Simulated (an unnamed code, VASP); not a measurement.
## Pd in VASP and in the unnamed code

File INCAR:

```
PREC = Accurate
ENCUT = 520
EDIFF = 1E-7
ISMEAR = -1
SIGMA = 0.05
LREAL = F
LASPH = T
NELM = 150
ALGO = Normal
ISIF = 2
LWAVE = F
LCHARG = T
ISPIN = 2
MAGMOM = 0.5 -0.5
LORBIT = 11
LMAXMIX = 4
GGA = RE
LELF = T
LVHAR = T
NBANDS = 21
```

File KPOINTS:

```
regular mesh
0
Gamma
  14 14 13
```

Contents of POSCAR:

```
Pd
1.0
   -3.0091714893      3.4262267366      1.3580643051
    3.4262267366     -3.0091714893      1.3580643051
    1.9364836959      1.9364836959     -0.5942268559
Pd
2
Direct
    0.0079796092      0.9920203908      1.0000000000
    0.7420203908      0.2579796092      0.5000000000
```

Input for the unnamed code:

```yaml
crystal:
  lattice:
    - [-3.0091714893, 3.4262267366, 1.3580643051]
    - [3.4262267366, -3.0091714893, 1.3580643051]
    - [1.9364836959, 1.9364836959, -0.5942268559]
  atoms:
    - { symbol: Pd, position: [0.0079796092, 0.9920203908, 1.0], spin: 0.5 }
    - { symbol: Pd, position: [0.7420203908, 0.2579796092, 0.5], spin: -0.5 }
hamiltonian:
  xc: revpbe
  pseudopotentials:
    kind: paw
    paw:
      Pd: "pseudopotentials/Pd.paw"
basis:
  ecutwfc: 420
  fft_grid_basis: typed
kpoints:
  mp_grid: { grid: [14, 14, 13], shift: [0, 0, 0] }
magnetization:
  spin_polarized: true
scf:
  occupations: { method: fermi_dirac, width: 0.05 }
  lower_state_search: "off"
output:
  stress: true
```

Alike in both runs: task single point; functional revPBE; k mesh 14 × 14 × 13; occupations fermi-dirac, width 0.05 eV; collinear spin.

|  | VASP | unnamed code |
| --- | --- | --- |
| version | VASP 6.6.1 | unnamed code |
| potentials or method | VASP PAW PBE potentials, release 64 (Pd) | plane waves (420 eV) with PAW, scalar-relativistic |
| plane-wave cutoff (eV) | 520 | 420 |
| valence electrons in the cell | 20 | 36 |

|  | VASP | unnamed code | unnamed code less VASP |
| --- | --- | --- | --- |
| pressure (GPa) | -8.8 | -8.6 | +0.14 |
| traceless stress, the component that is largest in VASP (GPa) | 0.38 | 0.38 | -0.002 |
| net moment per atom (μB) | 0.00 | 0.00 | 0.000 |

VASP's potentials were made for PBE, not for revPBE. The functional is the same, so the differences come from potentials, cutoffs and numerics. VASP's potentials hold 20 valence electrons a cell and the unnamed code's 36, so a difference there can come from the potentials and not from the codes. The unnamed code's warnings: seeded moment not kept.
